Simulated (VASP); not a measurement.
# InP (F-43m) in VASP: single point with LDA

Aim: the single point of InP with LDA.

All numbers are computed with VASP 6.6.1; they aren't measurements. Logs are shortened: lines on timing, memory, paths and dates and some standing lists are left out, and cuts for length are marked.

### 1 The cell of the first run

It takes space group F-43m (No. 216, cubic). The conventional cell has a = 5.870 Å, b = 5.870 Å, c = 5.870 Å, α = 90.00°, β = 90.00°, γ = 90.00°. In (site symmetry -43m) has 4 P at 2.54 Å within 3.4 Å. Within 3.4 Å of P (site symmetry -43m) lie 4 In at 2.54 Å.

### 2 Single point, LDA (25.28 Å³/atom)

INCAR

```
PREC = Accurate
ENCUT = 500
EDIFF = 1E-6
ISMEAR = 0
SIGMA = 0.01
LREAL = False
LASPH = True
NELM = 120
ALGO = Normal
ISIF = 2
LWAVE = False
LCHARG = False
NBANDS = 16
GGA_COMPAT = False
```

KPOINTS

```
regular mesh
0
Gamma
  10 10 10
```

POSCAR

```
InP
1.0
    0.0000000000      2.9350000000      2.9350000000
    2.9350000000      0.0000000000      2.9350000000
    2.9350000000      2.9350000000      0.0000000000
In P
1 1
Direct
    0.0000000000      0.0000000000      0.0000000000
    0.2500000000      0.2500000000      0.2500000000
```

Potentials or basis: VASP PAW LDA potentials, release 64 (In_d, P).

Command:

```sh
cat potpaw_LDA.64/In_d/POTCAR potpaw_LDA.64/P/POTCAR > POTCAR
mpirun -np 1 vasp_std > vasp.out
```

OUTCAR:

```text
PREC = Accurate
   ENCUT = 500
   EDIFF = 1E-6
   ISMEAR = 0
   LREAL = False
   LASPH = True
   NELM = 120
   ISIF = 2

 ion  position               nearest neighbor table
   1  0.000  0.000  0.000-   2 2.54   2 2.54   2 2.54   2 2.54
   2  0.250  0.250  0.250-   1 2.54   1 2.54   1 2.54   1 2.54

  LATTYP: Found a face centered cubic cell.
 ALAT       =     5.8700000000

  Lattice vectors:

 A1 = (   0.0000000000,   2.9350000000,   2.9350000000)
 A2 = (   2.9350000000,   0.0000000000,   2.9350000000)
 A3 = (   2.9350000000,   2.9350000000,   0.0000000000)

Analysis of symmetry for initial positions (statically):
=====================================================================
 Subroutine PRICEL returns:
 Original cell was already a primitive cell.

 Routine SETGRP: Setting up the symmetry group for a
 face centered cubic supercell.

 Subroutine GETGRP returns: Found 24 space group operations
 (whereof 24 operations were pure point group operations)
 out of a pool of 48 trial point group operations.

The static configuration has the point symmetry T_d .

Analysis of symmetry for dynamics (positions and initial velocities):
=====================================================================
 Subroutine PRICEL returns:
 Original cell was already a primitive cell.

 Routine SETGRP: Setting up the symmetry group for a
 face centered cubic supercell.

 Subroutine GETGRP returns: Found 24 space group operations
 (whereof 24 operations were pure point group operations)
 out of a pool of 48 trial point group operations.

The dynamic configuration has the point symmetry T_d .

 Subroutine INISYM returns: Found 24 space group operations
 (whereof 24 operations are pure point group operations),
 and found     1 'primitive' translations

----------------------------------------------------------------------------------------

                                     Primitive cell

  volume of cell :      50.5655

  direct lattice vectors                    reciprocal lattice vectors
     0.000000000  2.935000000  2.935000000    -0.170357751  0.170357751  0.170357751
     2.935000000  0.000000000  2.935000000     0.170357751 -0.170357751  0.170357751
     2.935000000  2.935000000  0.000000000     0.170357751  0.170357751 -0.170357751

  length of vectors
     4.150716806  4.150716806  4.150716806     0.295068281  0.295068281  0.295068281

  position of ions in fractional coordinates (direct lattice)
     0.000000000  0.000000000  0.000000000
     0.250000000  0.250000000  0.250000000

  ion indices of the primitive-cell ions
   primitive index   ion index
                 1           1
                 2           2

----------------------------------------------------------------------------------------

 KPOINTS: regular mesh

Automatic generation of k-mesh.
 Grid dimensions read from file:
 generate k-points for:   10   10   10

 Generating k-lattice:

  Cartesian coordinates                     Fractional coordinates (reciprocal lattice)
    -0.017035775  0.017035775  0.017035775     0.100000000  0.000000000  0.000000000
     0.017035775 -0.017035775  0.017035775     0.000000000  0.100000000  0.000000000
     0.017035775  0.017035775 -0.017035775     0.000000000  0.000000000  0.100000000

  Length of vectors
     0.029506828  0.029506828  0.029506828

  Shift w.r.t. Gamma in fractional coordinates (k-lattice)
     0.000000000  0.000000000  0.000000000

 Subroutine IBZKPT returns following result:
 ===========================================

 Found     47 irreducible k-points:

 Following reciprocal coordinates:
            Coordinates               Weight
  0.000000  0.000000  0.000000      1.000000
  0.100000  0.000000  0.000000      8.000000
  0.200000  0.000000  0.000000      8.000000
  0.300000  0.000000  0.000000      8.000000
  0.400000  0.000000  0.000000      8.000000
  0.500000  0.000000  0.000000      4.000000
[... 16 lines left out ...]
  0.300000  0.300000  0.000000      6.000000
  0.400000  0.300000  0.000000     24.000000
 [... further k-points ...]
   k-points           NKPTS =     47   k-points in BZ     NKDIM =     47   number of bands    NBANDS=     16
   number of dos      NEDOS =    301   number of ions     NIONS =      2
   total plane-waves  NPLWV =  27000
   dimension x,y,z NGX =    30 NGY =   30 NGZ =   30
   dimension x,y,z NGXF=    60 NGYF=   60 NGZF=   60
   ions per type =               1   1
   NGX,Y,Z   is equivalent  to a cutoff of  12.02, 12.02, 12.02 a.u.
   NGXF,Y,Z  is equivalent  to a cutoff of  24.03, 24.03, 24.03 a.u.
 SYSTEM =  unknown system
   PREC   = accura    normal or accurate (medium, high low for compatibility)
   ISTART =      0    job   : 0-new  1-cont  2-samecut
   ICHARG =      2    charge: 1-file 2-atom 10-const
   ISPIN  =      1    spin polarized calculation?
   LNONCOLLINEAR =      F non collinear calculations
   LSORBIT =      F    spin-orbit coupling
   LASPH  =      T    aspherical Exc in radial PAW
   ENCUT  =  500.0 eV  36.75 Ry    6.06 a.u.   7.57  7.57  7.57*2*pi/ulx,y,z
   NELM   =    120;   NELMIN=  2; NELMDL= -5     # of ELM steps
   EDIFF  = 0.1E-05   stopping-criterion for ELM
   LREAL  =      F    real-space projection
   EDIFFG = 0.1E-04   stopping-criterion for IOM
   NSW    =      0    number of steps for IOM
   IBRION =     -1    ionic relax: 0-MD 1-quasi-New 2-CG
   NFREE  =      0    steps in history (QN), initial steepest desc. (CG)
   ISIF   =      2    stress and relaxation
   ISYM   =      2    0-nonsym 1-usesym 2-fastsym
   POTIM  = 0.5000    time-step for ionic-motion
   TEBEG  =    0.0;   TEEND  =   0.0 temperature during run
   PSTRESS=    0.0 pullay stress
   NELECT =      18.0000    total number of electrons
   NUPDOWN=      -1.0000    fix difference up-down
   EMIN   =  10.00;   EMAX   =-10.00  energy-range for DOS
   EFERMI =   0.00;   METHOD = LEGACY
   ISMEAR =     0;   SIGMA  =   0.01  broadening in eV -4-tet -1-fermi 0-gaus
   EFERMI_NEDOS =   21; number of points for ismear=-14 and -15
   IALGO  =     38    algorithm
   IMIX   =      4    mixing-type and parameters
     AMIX     =   0.40;   BMIX     =  1.00
     AMIX_MAG =   1.60;   BMIX_MAG =  1.00
  volume/ion in A,a.u.               =      25.28       170.62
  Fermi-wavevector in a.u.,A,eV,Ry     =   1.160239  2.192534 18.315553  1.346155
  Thomas-Fermi vector in A             =   2.296824
   LORBIT       =      0    0 simple, 1 ext, 2 COOP (PROOUT), +10 PAW based schemes
   GGA     = CA    functional components
   LHFCALC =     F    Hartree Fock is set to
   AEXX    =    0.0000 exact exchange contribution
   IVDW    =     0    specifies the selected vdW correction
   LEPSILON=     F    determine dielectric tensor
   LRPA    =     F    only Hartree local field effects (RPA)
 non-spin polarized calculation
 Gauss-broadening in eV      SIGMA  =   0.01
  energy-cutoff  :      500.00
  volume of cell :       50.57
 maximum number of plane-waves:      1307
   NGX = 15   NGY = 15   NGZ = 15

 number of electron      18.0000007 magnetization

 Free energy of the ion-electron system (eV)
  ---------------------------------------------------
  ext. energy  EPLUGINS =         0.00000000
  ---------------------------------------------------
  free energy    TOTEN  =        -9.66940596 eV

  energy without entropy =       -9.66940596  energy(sigma->0) =       -9.66940596

 E-fermi :   5.0340     XC(G=0):  -9.5912

 val. band max:        4.9570768314   @ k =   0.0000   0.0000   0.0000
 cond. band min:       5.4431433588   @ k =   0.0000   0.0000   0.0000
 fundamental gap:      0.4860665275
 Fermi energy:         5.0340462927

 k-point     1 :       0.0000    0.0000    0.0000
  band No.  band energies     occupation
      1      -9.2186      2.00000
      2      -9.2186      2.00000
      3      -9.2186      2.00000
      4      -9.0659      2.00000
      5      -9.0659      2.00000
      6      -6.5564      2.00000
[... 8 lines left out ...]
     15      14.4004      0.00000
     16      14.4004      0.00000

 k-point     2 :       0.1000    0.0000    0.0000
  band No.  band energies     occupation
      1      -9.2308      2.00000
      2      -9.2137      2.00000
      3      -9.2137      2.00000
      4      -9.0659      2.00000
      5      -9.0659      2.00000
      6      -6.4415      2.00000
[... 8 lines left out ...]
     15      13.8743      0.00000
     16      13.8743      0.00000

 k-point     3 :       0.2000    0.0000    0.0000
  band No.  band energies     occupation
      1      -9.2615      2.00000
      2      -9.2019      2.00000
      3      -9.2019      2.00000
      4      -9.0649      2.00000
      5      -9.0649      2.00000
      6      -6.1108      2.00000
[... 8 lines left out ...]
     15      13.4396      0.00000
     16      14.0782      0.00000

 k-point     4 :       0.3000    0.0000    0.0000
  band No.  band energies     occupation
      1      -9.2974      2.00000
      2      -9.1896      2.00000
      3      -9.1896      2.00000
      4      -9.0610      2.00000
      5      -9.0610      2.00000
      6      -5.6142      2.00000
[... 8 lines left out ...]
     15      13.7223      0.00000
     16      13.7223      0.00000
[... 324 lines left out ...]
 k-point    22 :      -0.2000    0.2000    0.0000
  band No.  band energies     occupation
      1      -9.3074      2.00000
      2      -9.1814      2.00000
      3      -9.1801      2.00000
      4      -9.0708      2.00000
      5      -9.0577      2.00000
      6      -5.4463      2.00000
[... 8 lines left out ...]
     15      15.0723      0.00000
     16      16.0800      0.00000

 k-point    23 :       0.3000    0.3000    0.0000
  band No.  band energies     occupation
      1      -9.3461      2.00000
      2      -9.1515      2.00000
      3      -9.1515      2.00000
      4      -9.0979      2.00000
      5      -9.0429      2.00000
      6      -5.3003      2.00000
[... 8 lines left out ...]
     15      15.1463      0.00000
     16      17.6352      0.00000

 k-point    24 :       0.4000    0.3000    0.0000
  band No.  band energies     occupation
      1      -9.3652      2.00000
      2      -9.1424      2.00000
      3      -9.1390      2.00000
      4      -9.1016      2.00000
      5      -9.0393      2.00000
      6      -4.8766      2.00000
[... 8 lines left out ...]
     15      15.5592      0.00000
     16      17.5186      0.00000

 [... further k-points ...]

------------------------ aborting loop because EDIFF is reached ----------------------------------------

  FORCE on cell =-STRESS in cart. coord.  units (eV):
  Direction    XX          YY          ZZ          XY          YZ          ZX
  --------------------------------------------------------------------------------------
  -------------------------------------------------------------------------------------
  Total       -0.4679075     -0.4679075     -0.4679075     -0.0000000      0.0000000     -0.0000000
  in kB      -14.8257374    -14.8257374    -14.8257374     -0.0000000      0.0000000     -0.0000000
  external PRESSURE =     -14.8257374 kB  Pullay stress =       0.0000000 kB

 VOLUME and BASIS-vectors are now :
 -----------------------------------------------------------------------------
  energy-cutoff  :      500.00
  volume of cell :       50.57
      direct lattice vectors                 reciprocal lattice vectors
     0.000000000  2.935000000  2.935000000    -0.170357751  0.170357751  0.170357751
     2.935000000  0.000000000  2.935000000     0.170357751 -0.170357751  0.170357751
     2.935000000  2.935000000  0.000000000     0.170357751  0.170357751 -0.170357751

 POSITION                                       TOTAL-FORCE (eV/Angst)
 -----------------------------------------------------------------------------------
      0.00000      0.00000      0.00000        -0.000000     -0.000000     -0.000000
      1.46750      1.46750      1.46750         0.000000      0.000000      0.000000
 -----------------------------------------------------------------------------------
    total drift:                                0.000000      0.000000     -0.000000

  FREE ENERGIE OF THE ION-ELECTRON SYSTEM (eV)
  ---------------------------------------------------
  free  energy   TOTEN  =        -9.6694059556 eV

  energy  without entropy=       -9.6694059556  energy(sigma->0) =       -9.66940596
```

It took 31 s on 1 thread of Intel Xeon (Emerald Rapids), shared host; peak memory 0.17 GiB.

Results:

| Property | Result |
| --- | --- |
| Free energy | -9.6694 eV |
| Pressure | -1.5 GPa |
| Band gap on the k mesh | 0.49 eV |

Levels at points of the mesh, in eV from the valence-band top:
```csv
k point,band 7,band 8,band 9,band 10,band 11,band 12
"(0.00, 0.00, 0.00)",0.00,0.00,0.00,0.49,3.96,3.96
"(0.50, 0.00, 0.00)",-5.80,-0.98,-0.98,1.32,4.70,4.70
"(0.50, 0.50, 0.00)",-5.84,-2.34,-2.34,1.61,2.13,8.96
```

Caveat: semilocal functionals underestimate gaps, and a narrow one can read as zero; spin-orbit coupling is left out, which moves the levels of the heavy elements.
